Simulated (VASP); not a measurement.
A run of VASP 6.6.1:

Contents of INCAR:

```
  PREC = Accurate
  ENCUT = 500
  EDIFF = 1E-6
  ISMEAR = 0
  SIGMA = 0.15
  LREAL = F
  LASPH = T
  NELM = 120
  ALGO = Normal
  ISIF = 2
  LWAVE = F
  LCHARG = F
  GGA = PE
  NBANDS = 23
  GGA_COMPAT = F
```

KPOINTS

```
regular mesh
0
Gamma
  4 3 3
```

Contents of POSCAR:

```
Tl2Se
1.0
    4.2315735681      0.4208040396     -0.1095143543
    1.7699177399      4.0492334141      0.1435715073
    0.1369552801      2.0789489873      6.3924361385
Tl Se
2 1
Direct
    0.3720418715      0.6551863862      0.2046638954
    0.5331884603      0.3123535135      0.7728391542
    0.7779396181      0.8320619502      0.4852641304
```

Potentials or basis: VASP PAW PBE potentials, release 64 (Tl_d, Se).

Command:

```console
$ cat potpaw_PBE.64/Tl_d/POTCAR potpaw_PBE.64/Se/POTCAR > POTCAR
$ mpirun -np 1 vasp_std > vasp.out
```

Hardware: 1 thread of Intel Xeon 8481C, with other jobs on the host.

How long does it take, and how much memory?

Run time: 41 s on 1 thread of Intel Xeon 8481C, on a shared host, peak memory 0.23 GiB. Counts: scf iterations 14, k points 19.
